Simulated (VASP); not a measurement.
Set up this calculation in VASP 6.6.1, as the native input.

* Task: single point
* Functional: r2SCAN
* Potentials or basis: VASP PAW PBE potentials, release 64 (Ga_d, N)
* Cutoff: 520 eV
* k mesh: 6 × 8 × 3
* Occupations: gaussian, width 0.05 eV
* Spin: no spin polarisation
* Dipole correction: no
* Further INCAR settings: ALGO = Normal; EDIFF = 1e-06; NBANDS = 66

The system is GaN.

```
CELL_PARAMETERS angstrom
4.50700 0.00000 0.00000
0.00000 2.25350 -2.25350
0.00000 11.00314 11.00314
ATOMIC_POSITIONS crystal
Ga 0.00000 0.00000 0.56320
Ga 0.50000 0.50000 0.05119
Ga 0.00000 0.00000 0.15359
Ga 0.50000 0.50000 0.25600
Ga 0.00000 0.00000 0.35840
Ga 0.50000 0.50000 0.46080
N 0.75000 0.00000 0.25600
N 0.25000 0.50000 0.35840
N 0.75000 0.00000 0.46080
N 0.25000 0.50000 0.56320
N 0.75000 0.00000 0.05119
N 0.25000 0.50000 0.15359
```

These files were run (other wordings do the same):

POSCAR

```
GaN
1.0
    4.5070012150      0.0000000000      0.0000000000
    0.0000000000      2.2535006075     -2.2535006075
    0.0000000000     11.0031425096     11.0031425096
Ga N
6 6
Direct
    0.0000000000      0.0000000000      0.5632040111
    0.5000000000      0.5000000000      0.0511910553
    0.0000000000      0.0000000000      0.1535936465
    0.5000000000      0.5000000000      0.2559962376
    0.0000000000      0.0000000000      0.3583988288
    0.5000000000      0.5000000000      0.4608014199
    0.7500000000      0.0000000000      0.2559962376
    0.2500000000      0.5000000000      0.3583988288
    0.7500000000      0.0000000000      0.4608014199
    0.2500000000      0.5000000000      0.5632040111
    0.7500000000      0.0000000000      0.0511910553
    0.2500000000      0.5000000000      0.1535936465
```

INCAR.step1

```
SYSTEM = GaN
ALGO = Normal
EDIFF = 1E-4
ENCUT = 520
GGA = PE
ISMEAR = 0
LASPH = .TRUE.
LCHARG = .FALSE.
LREAL = .FALSE.
LWAVE = .TRUE.
NBANDS = 66
NELM = 80
PREC = Accurate
SIGMA = 0.05
```

INCAR.step2

```
SYSTEM = GaN
ALGO = Normal
EDIFF = 1E-6
ENCUT = 520
ISIF = 2
ISMEAR = 0
ISTART = 1
LASPH = .TRUE.
LCHARG = .TRUE.
LELF = .TRUE.
LMIXTAU = .TRUE.
LREAL = .FALSE.
LVHAR = .TRUE.
LWAVE = .FALSE.
METAGGA = R2SCAN
NBANDS = 66
NELM = 80
PREC = Accurate
SIGMA = 0.05
```

KPOINTS

```
k-points
0
G
  6 8 3
  0 0 0
```

Potentials or basis: VASP PAW PBE potentials, release 64 (Ga_d, N).

Run with:

```bash
$ cat potpaw_PBE.64/Ga_d/POTCAR potpaw_PBE.64/N/POTCAR > POTCAR
$ cp INCAR.step1 INCAR
$ mpirun -np 1 vasp_std > vasp.out
$ cp INCAR.step2 INCAR
$ mpirun -np 1 vasp_std > vasp.out
```

It gave:

* Pressure: -3.0 GPa
* Largest force: 2.994 eV/Å
* Band gap on the k mesh: 1.05 eV, indirect (least direct gap 1.07 eV)

Caveat: the PAW data sets were made with another functional, which shifts forces and pressure a little.

Wall time 40 min on 1 thread of Intel Xeon 6975P-C (shared host), peak memory 0.62 GiB.
